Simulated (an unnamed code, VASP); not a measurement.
## Two plane-wave programs on Sr2Hf

```
CELL_PARAMETERS angstrom
5.37897 0.00000 0.00000
-2.68949 4.65833 0.00000
0.00000 0.00000 3.41936
ATOMIC_POSITIONS crystal
Sr 0.33333 0.66667 0.50000
Sr 0.66667 0.33333 0.50000
Hf 0.00000 0.00000 0.00000
```

Alike in both runs: task relaxation of cell and atoms; functional PBE; k mesh 6 × 6 × 6; occupations gaussian, width 0.1 eV; no spin polarisation.

```csv
,VASP,unnamed code
version,VASP 6.6.1,unnamed code
potentials or method,"VASP PAW PBE potentials, release 64 (Sr_sv, Hf_pv), cutoff 600 eV","scalar-relativistic, plane waves, PAW"
valence electrons in the cell,30,46
```

|  | VASP | unnamed code | unnamed code less VASP |
| --- | --- | --- | --- |
| gap on the k mesh at the Fermi level, each at its own relaxed structure (eV) | none | none | - |
| relaxed volume (Å³/atom) | 35.31 | 35.11 | -0.192 |
| relaxed cell length with the largest relative difference (Å) | 5.987 | 5.958 | -0.0293 |

A gap of «none» marks a metal or a gap that the smearing closes. VASP's potentials hold 30 valence electrons a cell and the unnamed code's 46, so a difference there can come from the potentials and not from the codes.

Spin-orbit coupling is off throughout. Noted on VASP's run: the volume moved by over 15 %.

Cost of the runs:

- unnamed code: 24 s of wall time on 1 thread of an Arm Neoverse V1, started by `dft run input.yaml --threads 1 --pin off --max-ram 2560MiB --backend cpu --events-out ev --progress --plain --runs-dir out`.

Each run was timed once on a shared host, so it is rough. The unnamed code's time covers its whole relaxation, of 5 steps. The unnamed code was a development build.
